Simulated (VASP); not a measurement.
# TiO2 (R-3m) in VASP: single point with HSE06

Aim: the single point of TiO2 with HSE06.

Everything below comes from runs of VASP 6.6.1. Logs are shortened: lines on timing, memory, paths and dates and some standing lists are left out, and cuts for length are marked.

**1. The cell of the first run**

It takes space group R-3m (No. 166, trigonal). The conventional cell has a = 3.390 Å, b = 3.390 Å, c = 8.607 Å, α = 90.00°, β = 90.00°, γ = 120.00°. Within 2.8 Å of Ti (site symmetry -3m) lie 8 O at 2.09 to 2.14 Å. O (site symmetry 3m) has 4 Ti at 2.09 to 2.14 Å and 6 O at 2.42 to 2.44 Å within 2.8 Å.

**2. Single point, HSE06 (strain along [111] +3.7%)**

Input file POSCAR:

```
TiO2
1.0
    0.0584825851      2.4553098430      2.4553098430
    2.4553098430      0.0584825851      2.4553098430
    2.4553098430      2.4553098430      0.0584825851
Ti O
1 2
Direct
    0.0000000000      0.0000000000      0.0000000000
    0.2491291433      0.2491291433      0.2491291433
    0.7508708567      0.7508708567      0.7508708567
```

Input file INCAR.step1:

```
ALGO     = Normal         # electronic algorithm
EDIFF    = 1E-5           # SCF threshold, eV
ENCUT    = 520            # plane-wave cutoff, eV
GGA      = PE             # functional
ISIF     = 2              # what is computed and relaxed
ISMEAR   = 0              # smearing method
KPAR     = 4            
LASPH    = T              # aspherical terms in the spheres
LCHARG   = F              # write CHGCAR
LREAL    = F              # projectors in reciprocal space
LWAVE    = T              # write WAVECAR
NBANDS   = 19             # bands
NELM     = 80             # most SCF steps
PREC     = Accurate       # precision mode
SIGMA    = 0.01           # smearing width, eV
```

Input file INCAR.step2:

```
ALGO     = Normal         # electronic algorithm
EDIFF    = 1E-6           # SCF threshold, eV
ENCUT    = 520            # plane-wave cutoff, eV
GGA      = PE             # functional
HFSCREEN = 0.2079         # screening, 1/A
ISIF     = 2              # what is computed and relaxed
ISMEAR   = 0              # smearing method
ISTART   = 1            
KPAR     = 4            
LASPH    = T              # aspherical terms in the spheres
LCHARG   = F              # write CHGCAR
LHFCALC  = T              # exact exchange
LREAL    = F              # projectors in reciprocal space
LWAVE    = F              # write WAVECAR
NBANDS   = 19             # bands
NELM     = 80             # most SCF steps
PREC     = Accurate       # precision mode
PRECFOCK = Normal       
SIGMA    = 0.01           # smearing width, eV
```

Input file KPOINTS:

```
k-points
0
Gamma
  6 6 6
```

Potentials or basis: VASP PAW PBE potentials, release 64 (Ti_sv, O).

Run with:

```sh
> cat potpaw_PBE.64/Ti_sv/POTCAR potpaw_PBE.64/O/POTCAR > POTCAR
> cp INCAR.step1 INCAR
> mpirun -np 4 vasp_std > vasp.out
> cp INCAR.step2 INCAR
> mpirun -np 4 vasp_std > vasp.out
```

OUTCAR:

```text
EDIFF = 1E-6
   ENCUT = 520
   GGA = PE
   HFSCREEN = 0.2079
   ISIF = 2
   ISMEAR = 0
   ISTART = 1
   LASPH = T
   LHFCALC = T
   LREAL = F
   NELM = 80
   PREC = Accurate
   PRECFOCK = Normal

 ion  position               nearest neighbor table
   1  0.000  0.000  0.000-   3 2.09   3 2.09   3 2.09   2 2.09   2 2.09   2 2.09   3 2.14   2 2.14

   2  0.249  0.249  0.249-   1 2.09   1 2.09   1 2.09   1 2.14
   3  0.751  0.751  0.751-   1 2.09   1 2.09   1 2.09   1 2.14

  LATTYP: Found a trigonal (rhomboedric) cell.
 ALAT       =     3.4728249399
 COS(alpha) =     0.5236702722

  Lattice vectors:

 A1 = (   0.0584825851,   2.4553098430,   2.4553098430)
 A2 = (   2.4553098430,   0.0584825851,   2.4553098430)
 A3 = (   2.4553098430,   2.4553098430,   0.0584825851)

Analysis of symmetry for initial positions (statically):
=====================================================================
 Subroutine PRICEL returns:
 Original cell was already a primitive cell.

 Routine SETGRP: Setting up the symmetry group for a
 trigonal (rhombohedral) supercell.

 Subroutine GETGRP returns: Found 12 space group operations
 (whereof 12 operations were pure point group operations)
 out of a pool of 12 trial point group operations.

The static configuration has the point symmetry D_3d.

Analysis of symmetry for dynamics (positions and initial velocities):
=====================================================================
 Subroutine PRICEL returns:
 Original cell was already a primitive cell.

 Routine SETGRP: Setting up the symmetry group for a
 trigonal (rhombohedral) supercell.

 Subroutine GETGRP returns: Found 12 space group operations
 (whereof 12 operations were pure point group operations)
 out of a pool of 12 trial point group operations.

The dynamic configuration has the point symmetry D_3d.

 Subroutine INISYM returns: Found 12 space group operations
 (whereof 12 operations are pure point group operations),
 and found     1 'primitive' translations

----------------------------------------------------------------------------------------

                                     Primitive cell

  volume of cell :      28.5464

  direct lattice vectors                    reciprocal lattice vectors
     0.058482585  2.455309843  2.455309843    -0.211064281  0.206153938  0.206153938
     2.455309843  0.058482585  2.455309843     0.206153938 -0.211064281  0.206153938
     2.455309843  2.455309843  0.058482585     0.206153938  0.206153938 -0.211064281

  length of vectors
     3.472824940  3.472824940  3.472824940     0.359926413  0.359926413  0.359926413

  position of ions in fractional coordinates (direct lattice)
     0.000000000  0.000000000  0.000000000
     0.249129143  0.249129143  0.249129143
     0.750870857  0.750870857  0.750870857

  ion indices of the primitive-cell ions
   primitive index   ion index
                 1           1
                 2           2
                 3           3

----------------------------------------------------------------------------------------

 KPOINTS: k-points

Automatic generation of k-mesh.
 Grid dimensions read from file:
 generate k-points for:    6    6    6

 Generating k-lattice:

  Cartesian coordinates                     Fractional coordinates (reciprocal lattice)
    -0.035177380  0.034358990  0.034358990     0.166666667  0.000000000  0.000000000
     0.034358990 -0.035177380  0.034358990     0.000000000  0.166666667  0.000000000
     0.034358990  0.034358990 -0.035177380     0.000000000  0.000000000  0.166666667

  Length of vectors
     0.059987736  0.059987736  0.059987736

  Shift w.r.t. Gamma in fractional coordinates (k-lattice)
     0.000000000  0.000000000  0.000000000

 Subroutine IBZKPT returns following result:
 ===========================================

 Found     32 irreducible k-points:

 Following reciprocal coordinates:
            Coordinates               Weight
  0.000000  0.000000  0.000000      1.000000
  0.166667 -0.000000 -0.000000      6.000000
  0.333333  0.000000  0.000000      6.000000
  0.500000 -0.000000  0.000000      3.000000
  0.166667  0.166667 -0.000000      6.000000
  0.333333  0.166667 -0.000000     12.000000
[... 16 lines left out ...]
  0.500000  0.500000  0.166667      6.000000
 -0.333333  0.500000  0.166667     12.000000
 [... further k-points ...]
   k-points           NKPTS =     32   k-points in BZ     NKDIM =    216   number of bands    NBANDS=     19
   number of dos      NEDOS =    301   number of ions     NIONS =      3
   total plane-waves  NPLWV =  21952
   dimension x,y,z NGX =    28 NGY =   28 NGZ =   28
   dimension x,y,z NGXF=    56 NGYF=   56 NGZF=   56
   ions per type =               1   2
   NGX,Y,Z   is equivalent  to a cutoff of  13.40, 13.40, 13.40 a.u.
   NGXF,Y,Z  is equivalent  to a cutoff of  26.81, 26.81, 26.81 a.u.
 SYSTEM =  unknown system
   PREC   = accura    normal or accurate (medium, high low for compatibility)
   ISTART =      1    job   : 0-new  1-cont  2-samecut
   ICHARG =      0    charge: 1-file 2-atom 10-const
   ISPIN  =      1    spin polarized calculation?
   LNONCOLLINEAR =      F non collinear calculations
   LSORBIT =      F    spin-orbit coupling
   LASPH  =      T    aspherical Exc in radial PAW
   ENCUT  =  520.0 eV  38.22 Ry    6.18 a.u.   6.46  6.46  6.46*2*pi/ulx,y,z
   NELM   =     80;   NELMIN=  2; NELMDL=  0     # of ELM steps
   EDIFF  = 0.1E-05   stopping-criterion for ELM
   LREAL  =      F    real-space projection
   EDIFFG = 0.1E-04   stopping-criterion for IOM
   NSW    =      0    number of steps for IOM
   IBRION =     -1    ionic relax: 0-MD 1-quasi-New 2-CG
   NFREE  =      0    steps in history (QN), initial steepest desc. (CG)
   ISIF   =      2    stress and relaxation
   ISYM   =      3    0-nonsym 1-usesym 2-fastsym
   POTIM  = 0.5000    time-step for ionic-motion
   TEBEG  =    0.0;   TEEND  =   0.0 temperature during run
   PSTRESS=    0.0 pullay stress
   NELECT =      24.0000    total number of electrons
   NUPDOWN=      -1.0000    fix difference up-down
   EMIN   =  10.00;   EMAX   =-10.00  energy-range for DOS
   EFERMI =   0.00;   METHOD = LEGACY
   ISMEAR =     0;   SIGMA  =   0.01  broadening in eV -4-tet -1-fermi 0-gaus
   EFERMI_NEDOS =   21; number of points for ismear=-14 and -15
   IALGO  =     38    algorithm
   IMIX   =      1    mixing-type and parameters
     AMIX     =   0.40;   BMIX     =  1.00
     AMIX_MAG =   1.60;   BMIX_MAG =  1.00
  volume/ion in A,a.u.               =       9.52        64.21
  Fermi-wavevector in a.u.,A,eV,Ry     =   1.545117  2.919848 32.482377  2.387387
  Thomas-Fermi vector in A             =   2.650542
   LORBIT       =      0    0 simple, 1 ext, 2 COOP (PROOUT), +10 PAW based schemes
   GGA     = PE    functional components
   LHFCALC =     T    Hartree Fock is set to
   PRECFOCK=normal    Normal, Fast or Accurate (Low or Medium for compatibility)
   ENCUT4O =  -1.0   cutoff for four orbital integrals eV
   NKREDX  =     1    reduce k-point grid by
   NKREDY  =     1    reduce k-point grid by
   NKREDZ  =     1    reduce k-point grid by
   AEXX    =    0.2500 exact exchange contribution
   HFSCREEN=    0.2079 screening length (either q_TF or 0.3 A-1)
   HFSCREENC=   0.2079 screening length for correlation (either q_TF or 0.3 A-1)
   ENCUTFOCK=  -1.0 apply spherical cutoff to Coloumb kernel
   IVDW    =     0    specifies the selected vdW correction
   LEPSILON=     F    determine dielectric tensor
   LRPA    =     F    only Hartree local field effects (RPA)
 non-spin polarized calculation
 Gauss-broadening in eV      SIGMA  =   0.01
  energy-cutoff  :      520.00
  volume of cell :       28.55
 maximum number of plane-waves:       778
 NGX is ok and might be reduce to    28

 number of electron      23.9999998 magnetization

 Free energy of the ion-electron system (eV)
  ---------------------------------------------------
  ext. energy  EPLUGINS =         0.00000000
  ---------------------------------------------------
  free energy    TOTEN  =       -32.21192163 eV

  energy without entropy =      -32.21192163  energy(sigma->0) =      -32.21192163

 E-fermi :   6.3253     XC(G=0):  -9.8670

 val. band max:        6.1579096458   @ k =   0.5000   0.5000  -0.0000
 cond. band min:       8.7124996074   @ k =   0.0000   0.0000   0.0000
 fundamental gap:      2.5545899616
 Fermi energy:         6.3253478967

 k-point     1 :       0.0000    0.0000    0.0000
  band No.  band energies     occupation
      1     -56.2108      2.00000
      2     -30.6116      2.00000
      3     -30.6076      2.00000
      4     -30.6076      2.00000
      5     -15.2331      2.00000
      6     -11.3577      2.00000
[... 11 lines left out ...]
     18      14.9471      0.00000
     19      20.9166      0.00000

 k-point     2 :       0.1667   -0.0000   -0.0000
  band No.  band energies     occupation
      1     -56.2055      2.00000
      2     -30.6719      2.00000
      3     -30.6186      2.00000
      4     -30.6170      2.00000
      5     -14.9033      2.00000
      6     -11.7259      2.00000
[... 11 lines left out ...]
     18      15.9869      0.00000
     19      21.4846      0.00000

 k-point     3 :       0.3333    0.0000    0.0000
  band No.  band energies     occupation
      1     -56.1948      2.00000
      2     -30.7963      2.00000
      3     -30.6357      2.00000
      4     -30.6331      2.00000
      5     -14.1490      2.00000
      6     -12.4347      2.00000
[... 11 lines left out ...]
     18      17.5857      0.00000
     19      21.6320      0.00000

 k-point     4 :       0.5000   -0.0000    0.0000
  band No.  band energies     occupation
      1     -56.1895      2.00000
      2     -30.8569      2.00000
      3     -30.6450      2.00000
      4     -30.6404      2.00000
      5     -13.6192      2.00000
      6     -12.8877      2.00000
[... 11 lines left out ...]
     18      17.7958      0.00000
     19      22.2946      0.00000

 k-point     5 :       0.1667    0.1667   -0.0000
  band No.  band energies     occupation
      1     -56.2041      2.00000
      2     -30.6736      2.00000
      3     -30.6300      2.00000
      4     -30.6265      2.00000
      5     -14.8009      2.00000
      6     -11.8215      2.00000
[... 11 lines left out ...]
     18      16.0088      0.00000
     19      21.0741      0.00000
[... 334 lines left out ...]
      2     -30.8088      2.00000
      3     -30.7292      2.00000
      4     -30.6708      2.00000
      5     -13.2611      2.00000
      6     -13.0119      2.00000
[... 11 lines left out ...]
     18      18.9120      0.00000
     19      22.9223      0.00000

 k-point    22 :      -0.1667    0.3333    0.1667
  band No.  band energies     occupation
      1     -56.1881      2.00000
      2     -30.8064      2.00000
      3     -30.7021      2.00000
      4     -30.6564      2.00000
      5     -13.6146      2.00000
      6     -12.7656      2.00000
[... 11 lines left out ...]
     18      18.4259      0.00000
     19      22.1312      0.00000

 k-point    23 :       0.5000    0.5000    0.1667
  band No.  band energies     occupation
      1     -56.1863      2.00000
      2     -30.8189      2.00000
      3     -30.7078      2.00000
      4     -30.6701      2.00000
      5     -13.3636      2.00000
      6     -12.9043      2.00000
[... 11 lines left out ...]
     18      18.8532      0.00000
     19      21.9183      0.00000

 k-point    24 :      -0.3333    0.5000    0.1667
  band No.  band energies     occupation
      1     -56.1838      2.00000
      2     -30.8177      2.00000
      3     -30.7271      2.00000
      4     -30.6853      2.00000
      5     -13.1805      2.00000
      6     -13.0037      2.00000
[... 11 lines left out ...]
     18      19.2788      0.00000
     19      22.7817      0.00000

 [... further k-points ...]

------------------------ aborting loop because EDIFF is reached ----------------------------------------

  FORCE on cell =-STRESS in cart. coord.  units (eV):
  Direction    XX          YY          ZZ          XY          YZ          ZX
  --------------------------------------------------------------------------------------
  -------------------------------------------------------------------------------------
  Total       -2.1279626     -2.1279626     -2.1279626     -0.1311248     -0.1311248     -0.1311248
  in kB     -119.4326745   -119.4326745   -119.4326745     -7.3594296     -7.3594296     -7.3594296
  external PRESSURE =    -119.4326745 kB  Pullay stress =       0.0000000 kB

 VOLUME and BASIS-vectors are now :
 -----------------------------------------------------------------------------
  energy-cutoff  :      520.00
  volume of cell :       28.55
      direct lattice vectors                 reciprocal lattice vectors
     0.058482585  2.455309843  2.455309843    -0.211064281  0.206153938  0.206153938
     2.455309843  0.058482585  2.455309843     0.206153938 -0.211064281  0.206153938
     2.455309843  2.455309843  0.058482585     0.206153938  0.206153938 -0.211064281

 POSITION                                       TOTAL-FORCE (eV/Angst)
 -----------------------------------------------------------------------------------
      0.00000      0.00000      0.00000         0.000000      0.000000      0.000000
      1.23795      1.23795      1.23795         0.014207      0.014207      0.014207
      3.73115      3.73115      3.73115        -0.014207     -0.014207     -0.014207
 -----------------------------------------------------------------------------------
    total drift:                               -0.000000      0.000000     -0.000000

  FREE ENERGIE OF THE ION-ELECTRON SYSTEM (eV)
  ---------------------------------------------------
  free  energy   TOTEN  =       -32.2119216335 eV

  energy  without entropy=      -32.2119216335  energy(sigma->0) =      -32.21192163
```

It took 41 min on 4 MPI ranks of Oxide Virtual Turin-like, shared host; peak memory 0.25 GiB.

What came out:

```
Free energy            : -32.2119 eV
Pressure               : -11.9 GPa
Largest force          : 0.025 eV/Å
Band gap on the k mesh : 2.55 eV (least direct gap 3.23 eV)
```

Forces in eV/Å, atoms in the order of the input:
```
Ti   0.000  0.000  0.000
O    0.014  0.014  0.014
O   -0.014 -0.014 -0.014
```

Caveat: the cell differs from its parent crystal (strain along [111] +3.7%); the cell stands under tension; the structure was generated, so it needn't be the stable form of TiO2; the PAW data sets were made with another functional, which shifts forces and pressure a little. A k mesh can miss the band edges.
